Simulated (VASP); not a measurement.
A run of VASP 6.6.1 is set up as follows.

The input INCAR:

```
PREC = Accurate
ENCUT = 520
EDIFF = 1E-7
ISMEAR = 0
SIGMA = 0.1
LREAL = False
LASPH = True
NELM = 100
ALGO = Fast
ISIF = 2
LWAVE = False
LCHARG = False
GGA = PS
NBANDS = 44
```

File KPOINTS:

```
Automatic mesh
0
Gamma
  12 12 8
```

File POSCAR:

```
CoSn
1.0
    5.2713995321      0.0000000000      0.0000000000
   -2.6356997660      4.5651659083      0.0000000000
    0.0000000000      0.0000000000      4.2097465694
Co Sn
3 3
Direct
    0.0000000000      0.5000000000      0.0000000000
    0.5000000000      0.5000000000      0.0000000000
    0.5000000000      0.0000000000      0.0000000000
    0.6666666667      0.3333333333      0.5000000000
    0.3333333333      0.6666666667      0.5000000000
    0.0000000000      0.0000000000      0.0000000000
```

Potentials or basis: VASP PAW PBE potentials, release 64 (Co, Sn_d).

Run with:

```sh
$ cat potpaw_PBE.64/Co/POTCAR potpaw_PBE.64/Sn_d/POTCAR > POTCAR
$ mpirun -np 1 vasp_std > vasp.out
```

(1) Predict the pressure.

(2) Predict the band gap on the k mesh.

## Answers

(1) -4.1 GPa.

(2) zero (an odd number of electrons rules out a gap without spin polarisation).

Caveat: the cell stands under tension; the PAW data sets were made with another functional, which shifts forces and pressure a little; spin-orbit coupling is left out, which moves the levels of the heavy elements; the run has no spin polarisation.

Cost: the PBEsol single point behind this (6 atoms in its input) took 4.1 min of wall time on one MPI rank of Intel Xeon 6975P-C (Granite Rapids). The host was shared with other jobs.
